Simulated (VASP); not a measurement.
# Be4ZnSe (P6/mmm) in VASP: a series of runs

Runs on Be4ZnSe. Level: PBE. Tasks: single point.

All numbers are computed with VASP 6.6.1; they aren't measurements. Logs are shortened: lines on timing, memory, paths and dates and some standing lists are left out, and cuts for length are marked.

## (1) The cell of the first run

Symmetry: P6/mmm, No. 191, hexagonal system. The conventional cell has a = 3.738 Å, b = 3.738 Å, c = 6.035 Å, α = 90.00°, β = 90.00°, γ = 120.00°. Within 2.9 Å of Be (site symmetry 3m) lie 4 Be at 2.16 to 2.31 Å and 3 Zn at 2.45 Å and 3 Se at 2.85 Å. Within 3.2 Å of Zn (site symmetry 6/mmm) lie 12 Be at 2.45 Å and 2 Se at 3.02 Å. Within 3.8 Å of Se (site symmetry 6/mmm) lie 12 Be at 2.85 Å and 2 Zn at 3.02 Å and 6 Se at 3.74 Å.

## (2) Single point, PBE

File INCAR:

```
  ALGO = Normal
  EDIFF = 1E-6
  ENCUT = 600
  GGA = PE
  GGA_COMPAT = F
  ISIF = 2
  ISMEAR = 0
  LASPH = T
  LCHARG = T
  LELF = T
  LREAL = F
  LVHAR = T
  LWAVE = F
  NBANDS = 22
  NELM = 120
  PREC = Accurate
  SIGMA = 0.2
```

File KPOINTS:

```
k-points
0
Gamma
  6 6 3
```

File POSCAR:

```
Be4ZnSe
1.0
    3.7377920903      0.0000000000      0.0000000000
   -1.8688960452      3.2370229043      0.0000000000
    0.0000000000      0.0000000000      6.0346892963
Be Zn Se
4 1 1
Direct
    0.3333333333      0.6666666667      0.6916473109
    0.3333333333      0.6666666667      0.3083526891
    0.6666666667      0.3333333333      0.6916473109
    0.6666666667      0.3333333333      0.3083526891
    0.0000000000      0.0000000000      0.5000000000
    0.0000000000      0.0000000000      0.0000000000
```

Potentials or basis: VASP PAW PBE potentials, release 64 (Be, Zn, Se).

The run is started by

```
> cat potpaw_PBE.64/Be/POTCAR potpaw_PBE.64/Zn/POTCAR potpaw_PBE.64/Se/POTCAR > POTCAR
> mpirun -np 1 vasp_std > vasp.out
```

OUTCAR:

```text
EDIFF = 1E-6
   ENCUT = 600
   GGA = PE
   ISIF = 2
   ISMEAR = 0
   LASPH = T
   LREAL = F
   NELM = 120
   PREC = Accurate

 ion  position               nearest neighbor table
   1  0.333  0.667  0.692-   3 2.16   3 2.16   3 2.16   2 2.31   5 2.45   5 2.45   5 2.45
   2  0.333  0.667  0.308-   4 2.16   4 2.16   4 2.16   1 2.31   5 2.45   5 2.45   5 2.45
   3  0.667  0.333  0.692-   1 2.16   1 2.16   1 2.16   4 2.31   5 2.45   5 2.45   5 2.45
   4  0.667  0.333  0.308-   2 2.16   2 2.16   2 2.16   3 2.31   5 2.45   5 2.45   5 2.45
   5  0.000  0.000  0.500-   1 2.45   2 2.45   3 2.45   4 2.45   3 2.45   4 2.45   1 2.45   2 2.45
                             3 2.45   4 2.45   1 2.45   2 2.45
   6  0.000  0.000  0.000-

  LATTYP: Found a hexagonal cell.
 ALAT       =     3.7377920903
 C/A-ratio  =     1.6145064119

  Lattice vectors:

 A1 = (   3.7377920903,   0.0000000000,   0.0000000000)
 A2 = (  -1.8688960452,   3.2370229043,   0.0000000000)
 A3 = (   0.0000000000,   0.0000000000,   6.0346892963)

Analysis of symmetry for initial positions (statically):
=====================================================================
 Subroutine PRICEL returns:
 Original cell was already a primitive cell.

 Routine SETGRP: Setting up the symmetry group for a
 hexagonal supercell.

 Subroutine GETGRP returns: Found 24 space group operations
 (whereof 24 operations were pure point group operations)
 out of a pool of 24 trial point group operations.

The static configuration has the point symmetry D_6h.

Analysis of symmetry for dynamics (positions and initial velocities):
=====================================================================
 Subroutine PRICEL returns:
 Original cell was already a primitive cell.

 Routine SETGRP: Setting up the symmetry group for a
 hexagonal supercell.

 Subroutine GETGRP returns: Found 24 space group operations
 (whereof 24 operations were pure point group operations)
 out of a pool of 24 trial point group operations.

The dynamic configuration has the point symmetry D_6h.

 Subroutine INISYM returns: Found 24 space group operations
 (whereof 24 operations are pure point group operations),
 and found     1 'primitive' translations

----------------------------------------------------------------------------------------

                                     Primitive cell

  volume of cell :      73.0156

  direct lattice vectors                    reciprocal lattice vectors
     3.737792090  0.000000000  0.000000000     0.267537620  0.154462917  0.000000000
    -1.868896045  3.237022904  0.000000000     0.000000000  0.308925834  0.000000000
     0.000000000  0.000000000  6.034689296     0.000000000  0.000000000  0.165708614

  length of vectors
     3.737792090  3.737792090  6.034689296     0.308925834  0.308925834  0.165708614

  position of ions in fractional coordinates (direct lattice)
     0.333333333  0.666666667  0.691647311
     0.333333333  0.666666667  0.308352689
     0.666666667  0.333333333  0.691647311
     0.666666667  0.333333333  0.308352689
     0.000000000  0.000000000  0.500000000
     0.000000000  0.000000000  0.000000000

  ion indices of the primitive-cell ions
   primitive index   ion index
                 1           1
                 2           2
                 3           3
                 4           4
                 5           5
                 6           6

----------------------------------------------------------------------------------------

 KPOINTS: k-points

Automatic generation of k-mesh.
 Grid dimensions read from file:
 generate k-points for:    6    6    3

 Generating k-lattice:

  Cartesian coordinates                     Fractional coordinates (reciprocal lattice)
     0.044589603  0.025743819  0.000000000     0.166666667  0.000000000  0.000000000
     0.000000000  0.051487639  0.000000000     0.000000000  0.166666667  0.000000000
     0.000000000  0.000000000  0.055236205     0.000000000  0.000000000  0.333333333

  Length of vectors
     0.051487639  0.051487639  0.055236205

  Shift w.r.t. Gamma in fractional coordinates (k-lattice)
     0.000000000  0.000000000  0.000000000

 Subroutine IBZKPT returns following result:
 ===========================================

 Found     14 irreducible k-points:

 Following reciprocal coordinates:
            Coordinates               Weight
  0.000000  0.000000  0.000000      1.000000
  0.166667  0.000000  0.000000      6.000000
  0.333333  0.000000  0.000000      6.000000
  0.500000  0.000000  0.000000      3.000000
  0.166667  0.166667  0.000000      6.000000
  0.333333  0.166667  0.000000     12.000000
  0.333333  0.333333  0.000000      2.000000
  0.000000  0.000000  0.333333      2.000000
  0.166667  0.000000  0.333333     12.000000
  0.333333  0.000000  0.333333     12.000000
  0.500000  0.000000  0.333333      6.000000
  0.166667  0.166667  0.333333     12.000000
  0.333333  0.166667  0.333333     24.000000
  0.333333  0.333333  0.333333      4.000000
   k-points           NKPTS =     14   k-points in BZ     NKDIM =     14   number of bands    NBANDS=     22
   number of dos      NEDOS =    301   number of ions     NIONS =      6
   total plane-waves  NPLWV =  43200
   dimension x,y,z NGX =    30 NGY =   30 NGZ =   48
   dimension x,y,z NGXF=    60 NGYF=   60 NGZF=   96
   ions per type =               4   1   1
   NGX,Y,Z   is equivalent  to a cutoff of  13.34, 13.34, 13.22 a.u.
   NGXF,Y,Z  is equivalent  to a cutoff of  26.69, 26.69, 26.45 a.u.
 SYSTEM =  unknown system
   PREC   = accura    normal or accurate (medium, high low for compatibility)
   ISTART =      0    job   : 0-new  1-cont  2-samecut
   ICHARG =      2    charge: 1-file 2-atom 10-const
   ISPIN  =      1    spin polarized calculation?
   LNONCOLLINEAR =      F non collinear calculations
   LSORBIT =      F    spin-orbit coupling
   LASPH  =      T    aspherical Exc in radial PAW
   ENCUT  =  600.0 eV  44.10 Ry    6.64 a.u.   7.47  7.47 12.05*2*pi/ulx,y,z
   NELM   =    120;   NELMIN=  2; NELMDL= -5     # of ELM steps
   EDIFF  = 0.1E-05   stopping-criterion for ELM
   LREAL  =      F    real-space projection
   EDIFFG = 0.1E-04   stopping-criterion for IOM
   NSW    =      0    number of steps for IOM
   IBRION =     -1    ionic relax: 0-MD 1-quasi-New 2-CG
   NFREE  =      0    steps in history (QN), initial steepest desc. (CG)
   ISIF   =      2    stress and relaxation
   ISYM   =      2    0-nonsym 1-usesym 2-fastsym
   POTIM  = 0.5000    time-step for ionic-motion
   TEBEG  =    0.0;   TEEND  =   0.0 temperature during run
   PSTRESS=    0.0 pullay stress
   NELECT =      26.0000    total number of electrons
   NUPDOWN=      -1.0000    fix difference up-down
   EMIN   =  10.00;   EMAX   =-10.00  energy-range for DOS
   EFERMI =   0.00;   METHOD = LEGACY
   ISMEAR =     0;   SIGMA  =   0.20  broadening in eV -4-tet -1-fermi 0-gaus
   EFERMI_NEDOS =   21; number of points for ismear=-14 and -15
   IALGO  =     38    algorithm
   IMIX   =      4    mixing-type and parameters
     AMIX     =   0.40;   BMIX     =  1.00
     AMIX_MAG =   1.60;   BMIX_MAG =  1.00
  volume/ion in A,a.u.               =      12.17        82.12
  Fermi-wavevector in a.u.,A,eV,Ry     =   1.160363  2.192769 18.319471  1.346443
  Thomas-Fermi vector in A             =   2.296947
   LORBIT       =      0    0 simple, 1 ext, 2 COOP (PROOUT), +10 PAW based schemes
   GGA     = PE    functional components
   LHFCALC =     F    Hartree Fock is set to
   AEXX    =    0.0000 exact exchange contribution
   IVDW    =     0    specifies the selected vdW correction
   LEPSILON=     F    determine dielectric tensor
   LRPA    =     F    only Hartree local field effects (RPA)
 non-spin polarized calculation
 Gauss-broadening in eV      SIGMA  =   0.20
  energy-cutoff  :      600.00
  volume of cell :       73.02
 maximum number of plane-waves:      2455
 NGX is ok and might be reduce to    30
   NGX = 15   NGY = 15   NGZ = 25

 number of electron      26.0000004 magnetization

 Free energy of the ion-electron system (eV)
  ---------------------------------------------------
  ext. energy  EPLUGINS =         0.00000000
  ---------------------------------------------------
  free energy    TOTEN  =       -16.75943575 eV

  energy without entropy =      -16.72961375  energy(sigma->0) =      -16.74452475

 E-fermi :   5.2126     XC(G=0): -10.4724

 val. band max:        5.2007251215   @ k =   0.0000   0.0000   0.0000
 cond. band min:       5.3222208400   @ k =   0.3333   0.3333   0.3333
 fundamental gap:      0.1214957185
 Fermi energy:         5.2125756672

 k-point     1 :       0.0000    0.0000    0.0000
  band No.  band energies     occupation
      1      -9.2038      2.00000
      2      -4.3795      2.00000
      3      -2.7428      2.00000
      4      -2.7428      2.00000
      5      -2.5639      2.00000
      6      -2.5639      2.00000
[... 14 lines left out ...]
     21      10.6401      0.00000
     22      11.1016      0.00000

 k-point     2 :       0.1667    0.0000    0.0000
  band No.  band energies     occupation
      1      -9.0058      2.00000
      2      -4.0637      2.00000
      3      -2.7698      2.00000
      4      -2.6831      2.00000
      5      -2.6580      2.00000
      6      -2.5839      2.00000
[... 14 lines left out ...]
     21      11.7194      0.00000
     22      12.4583      0.00000

 k-point     3 :       0.3333    0.0000    0.0000
  band No.  band energies     occupation
      1      -8.5428      2.00000
      2      -3.3084      2.00000
      3      -2.7579      2.00000
      4      -2.7379      2.00000
      5      -2.6241      2.00000
      6      -2.5510      2.00000
[... 14 lines left out ...]
     21      13.3202      0.00000
     22      13.4750      0.00000
[... 226 lines left out ...]
 k-point    13 :       0.3333    0.1667    0.3333
  band No.  band energies     occupation
      1      -8.2262      2.00000
      2      -3.0739      2.00000
      3      -2.8381      2.00000
      4      -2.7043      2.00000
      5      -2.6857      2.00000
      6      -2.5639      2.00000
[... 14 lines left out ...]
     21      13.0344      0.00000
     22      14.2711      0.00000

 k-point    14 :       0.3333    0.3333    0.3333
  band No.  band energies     occupation
      1      -8.0846      2.00000
      2      -2.7928      2.00000
      3      -2.7928      2.00000
      4      -2.7564      2.00000
      5      -2.7564      2.00000
      6      -2.5477      2.00000
[... 14 lines left out ...]
     21      13.2082      0.00000
     22      13.2082      0.00000

------------------------ aborting loop because EDIFF is reached ----------------------------------------

  FORCE on cell =-STRESS in cart. coord.  units (eV):
  Direction    XX          YY          ZZ          XY          YZ          ZX
  --------------------------------------------------------------------------------------
  -------------------------------------------------------------------------------------
  Total        0.1610504      0.1610504      0.0974844     -0.0000000      0.0000000     -0.0000000
  in kB        3.5339181      3.5339181      2.1390933     -0.0000000      0.0000000     -0.0000000
  external PRESSURE =       3.0689765 kB  Pullay stress =       0.0000000 kB

 VOLUME and BASIS-vectors are now :
 -----------------------------------------------------------------------------
  energy-cutoff  :      600.00
  volume of cell :       73.02
      direct lattice vectors                 reciprocal lattice vectors
     3.737792090  0.000000000  0.000000000     0.267537620  0.154462917  0.000000000
    -1.868896045  3.237022904  0.000000000     0.000000000  0.308925834  0.000000000
     0.000000000  0.000000000  6.034689296     0.000000000  0.000000000  0.165708614

 POSITION                                       TOTAL-FORCE (eV/Angst)
 -----------------------------------------------------------------------------------
     -0.00000      2.15802      4.17388        -0.000000      0.000000      0.019746
     -0.00000      2.15802      1.86081        -0.000000     -0.000000     -0.019746
      1.86890      1.07901      4.17388        -0.000000      0.000000      0.019746
      1.86890      1.07901      1.86081         0.000000     -0.000000     -0.019746
      0.00000      0.00000      3.01734        -0.000000     -0.000000      0.000000
      0.00000      0.00000      0.00000        -0.000000     -0.000000      0.000000
 -----------------------------------------------------------------------------------
    total drift:                                0.000000      0.000000      0.000000

  FREE ENERGIE OF THE ION-ELECTRON SYSTEM (eV)
  ---------------------------------------------------
  free  energy   TOTEN  =       -16.7594357481 eV

  energy  without entropy=      -16.7296137528  energy(sigma->0) =      -16.74452475
```

It took 12 s on 1 thread of Intel Xeon 6975P-C (Granite Rapids), shared host; peak memory 0.2 GiB.

Results:

```yaml
Free_energy: -16.7594 eV
Pressure: 0.3 GPa
Largest_force: 0.020 eV/Å
Band_gap_on_the_k_mesh: zero (band 13 reaches 6.15 eV, above the bottom of band 14 at 3.62 eV)
```

Forces on the atoms (eV/Å):
```
Be   0.000  0.000  0.020
Be   0.000  0.000 -0.020
Be   0.000  0.000  0.020
Be   0.000  0.000 -0.020
Zn   0.000  0.000  0.000
Se   0.000  0.000  0.000
```

Levels at points of the mesh, in eV from the Fermi level:
| k point | band 9 | band 10 | band 11 | band 12 | band 13 | band 14 | band 15 | band 16 | band 17 | band 18 |
| --- | --- | --- | --- | --- | --- | --- | --- | --- | --- | --- |
| (0.00, 0.00, 0.00) | -1.62 | -1.62 | -0.01 | 0.63 | 0.63 | 1.32 | 2.55 | 2.55 | 3.11 | 3.11 |
| (0.50, 0.00, 0.00) | -5.58 | -4.84 | -3.69 | -2.27 | -0.35 | 0.80 | 1.10 | 1.86 | 2.24 | 5.00 |

## (3) Single point, PBE

File INCAR:

```
PREC     = Accurate       # precision mode
ENCUT    = 600            # plane-wave cutoff, eV
EDIFF    = 1E-6           # SCF threshold, eV
ISMEAR   = 0              # smearing method
SIGMA    = 0.2            # smearing width, eV
LREAL    = F              # projectors in reciprocal space
LASPH    = T              # aspherical terms in the spheres
NELM     = 120            # most SCF steps
ALGO     = Normal         # electronic algorithm
ISIF     = 2              # what is computed and relaxed
LWAVE    = F              # write WAVECAR
LCHARG   = F              # write CHGCAR
GGA      = PE             # functional
NBANDS   = 22             # bands
GGA_COMPAT= F
```

File KPOINTS:

```
regular mesh
0
Gamma
  6 6 3
```

File POSCAR:

```
Be4ZnSe
1.0
    3.7393632981     -0.0000000033      0.0000000000
   -1.8696816462      3.2383836118      0.0000000000
    0.0000000000      0.0000000000      6.0357079795
Be Zn Se
4 1 1
Direct
    0.3333333333      0.6666666667      0.8081904412
    0.3333333333      0.6666666667      0.1918095588
    0.6666666667      0.3333333333      0.8081904412
    0.6666666667      0.3333333333      0.1918095588
    0.0000000000      0.0000000000      0.0000000000
    0.0000000000      0.0000000000      0.5000000000
```

Potentials or basis: VASP PAW PBE potentials, release 64 (Be, Zn, Se).

The run is started by

```
> cat potpaw_PBE.64/Be/POTCAR potpaw_PBE.64/Zn/POTCAR potpaw_PBE.64/Se/POTCAR > POTCAR
> mpirun -np 1 vasp_std > vasp.out
```

OUTCAR:

```text
PREC = Accurate
   ENCUT = 600
   EDIFF = 1E-6
   ISMEAR = 0
   LREAL = F
   LASPH = T
   NELM = 120
   ISIF = 2
   GGA = PE

 ion  position               nearest neighbor table
   1  0.333  0.667  0.808-   3 2.16   3 2.16   3 2.16   2 2.32   5 2.45   5 2.45   5 2.45
   2  0.333  0.667  0.192-   4 2.16   4 2.16   4 2.16   1 2.32   5 2.45   5 2.45   5 2.45
   3  0.667  0.333  0.808-   1 2.16   1 2.16   1 2.16   4 2.32   5 2.45   5 2.45   5 2.45
   4  0.667  0.333  0.192-   2 2.16   2 2.16   2 2.16   3 2.32   5 2.45   5 2.45   5 2.45
   5  0.000  0.000  0.000-   1 2.45   2 2.45   3 2.45   4 2.45   3 2.45   4 2.45   1 2.45   2 2.45
                             3 2.45   4 2.45   1 2.45   2 2.45
[... 547 lines left out ...]
  Total        0.1080009      0.1080009      0.0711062     -0.0000000      0.0000000     -0.0000000
  in kB        2.3674666      2.3674666      1.5587048     -0.0000000      0.0000000     -0.0000000
  external PRESSURE =       2.0978793 kB  Pullay stress =       0.0000000 kB

 VOLUME and BASIS-vectors are now :
 -----------------------------------------------------------------------------
  energy-cutoff  :      600.00
  volume of cell :       73.09
      direct lattice vectors                 reciprocal lattice vectors
     3.739363298 -0.000000003  0.000000000     0.267425206  0.154398014  0.000000000
    -1.869681646  3.238383612  0.000000000     0.000000000  0.308796029  0.000000000
     0.000000000  0.000000000  6.035707979     0.000000000  0.000000000  0.165680646

 POSITION                                       TOTAL-FORCE (eV/Angst)
 -----------------------------------------------------------------------------------
      0.00000      2.15892      4.87800         0.000000     -0.000000     -0.011872
      0.00000      2.15892      1.15771         0.000000     -0.000000      0.011872
      1.86968      1.07946      4.87800        -0.000000      0.000000     -0.011872
      1.86968      1.07946      1.15771         0.000000      0.000000      0.011872
      0.00000      0.00000      0.00000        -0.000000     -0.000000     -0.000000
      0.00000      0.00000      3.01785        -0.000000     -0.000000     -0.000000
 -----------------------------------------------------------------------------------
    total drift:                                0.000000     -0.000000     -0.000000

  FREE ENERGIE OF THE ION-ELECTRON SYSTEM (eV)
  ---------------------------------------------------
  free  energy   TOTEN  =       -16.7596403394 eV

  energy  without entropy=      -16.7297831091  energy(sigma->0) =      -16.74471172
```

OSZICAR:

```text
N       E                     dE             d eps       ncg     rms          rms(c)
DAV:   1     0.133442585663E+03    0.13344E+03   -0.12794E+04   616   0.137E+03
DAV:   2    -0.584779910291E+01   -0.13929E+03   -0.13239E+03   616   0.298E+02
DAV:   3    -0.179237357058E+02   -0.12076E+02   -0.11711E+02   820   0.823E+01
DAV:   4    -0.181931017081E+02   -0.26937E+00   -0.26745E+00   736   0.107E+01
DAV:   5    -0.181949659282E+02   -0.18642E-02   -0.18637E-02   772   0.906E-01    0.770E+00
DAV:   6    -0.168490111665E+02    0.13460E+01   -0.52571E+00   788   0.544E+01    0.533E+00
DAV:   7    -0.167819037243E+02    0.67107E-01   -0.88307E-01   814   0.139E+01    0.239E+00
DAV:   8    -0.167619602934E+02    0.19943E-01   -0.57226E-02   748   0.235E+00    0.107E+00
DAV:   9    -0.167599879293E+02    0.19724E-02   -0.14263E-02   760   0.111E+00    0.206E-01
DAV:  10    -0.167596454252E+02    0.34250E-03   -0.19914E-03   820   0.657E-01    0.576E-02
DAV:  11    -0.167596378587E+02    0.75665E-05   -0.17813E-04   718   0.111E-01    0.141E-02
DAV:  12    -0.167596398517E+02   -0.19930E-05   -0.16936E-05   810   0.332E-02    0.512E-03
DAV:  13    -0.167596403394E+02   -0.48776E-06   -0.18529E-06   638   0.102E-02
   1 F= -.16759640E+02 E0= -.16744712E+02  d E =-.298572E-01
```

stdout:

```text
POSCAR found type information on POSCAR BeZnSe
 POSCAR found :  3 types and       6 ions
 scaLAPACK will be used
 LDA part: xc-table for (Slater+PW92), standard interpolation
 POSCAR, INCAR and KPOINTS ok, starting setup
 FFT: planning ... GRIDC
 FFT: planning ... GRID_SOFT
 FFT: planning ... GRID
 WAVECAR not read
 entering main loop
```

It took 12 s on 1 thread of Intel Xeon 6975P-C (Granite Rapids), shared host; peak memory 0.2 GiB.

Results:

```yaml
Free_energy: -16.7596 eV
Pressure: 0.2 GPa
Largest_force: 0.012 eV/Å
Band_gap_on_the_k_mesh: zero (band 13 reaches 6.14 eV, above the bottom of band 14 at 3.61 eV)
```

Forces on the atoms (eV/Å):
```
Be   0.000  0.000 -0.012
Be   0.000  0.000  0.012
Be   0.000  0.000 -0.012
Be   0.000  0.000  0.012
Zn   0.000  0.000  0.000
Se   0.000  0.000  0.000
```

Stress tensor (GPa, compression positive):
```
0.24 0.00 0.00
0.00 0.24 0.00
0.00 0.00 0.16
```
